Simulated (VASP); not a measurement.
Set up this calculation in VASP 6.6.1, as the native input.

* Task: single point
* Functional: PBE
* Potentials or basis: VASP PAW PBE potentials, release 64 (Sc_sv)
* Cutoff: 520 eV
* k mesh: 12 × 12 × 12
* Occupations: fermi-dirac, width 0.08 eV
* Spin: no spin polarisation
* Dipole correction: no
* Further INCAR settings: ALGO = Normal; EDIFF = 1e-06; NBANDS = 18

The structure of Sc lies in POSCAR:

```
Sc
1.0
    0.0000000000      2.8729114087      2.8729114087
    2.8729114087      0.0000000000      2.8729114087
    2.8729114087      2.8729114087      0.0000000000
Sc
2
Direct
   -0.1250000000     -0.1250000000     -0.1250000000
    0.1250000000      0.1250000000      0.1250000000
```

This isn't the form of Sc at room conditions, which is hcp.

These files were run (other wordings do the same):

INCAR

```
SYSTEM = Sc
  PREC = Accurate
  ENCUT = 520
  EDIFF = 1E-6
  ISMEAR = -1
  SIGMA = 0.08
  LREAL = .False.
  LASPH = .True.
  NELM = 100
  ALGO = Normal
  ISIF = 2
  LWAVE = .False.
  LCHARG = .True.
  GGA = PE
  LELF = .True.
  LVHAR = .True.
  NBANDS = 18
```

KPOINTS

```
Automatic mesh
0
Gamma
  12 12 12
  0 0 0
```

Potentials or basis: VASP PAW PBE potentials, release 64 (Sc_sv).

Launch:

```console
$ cat potpaw_PBE.64/Sc_sv/POTCAR > POTCAR
$ mpirun -np 1 vasp_std > vasp.out
```

Results of the run:

| Item | Value |
| --- | --- |
| Pressure | 5.9 GPa |
| Band gap on the k mesh | zero (bands 11 and 12 overlap by 1.07 eV) |

Caveat: the cell stands under pressure.

It took 37 s on 1 thread of Intel Xeon 8481C, with other jobs on the host, peak memory 0.2 GiB.
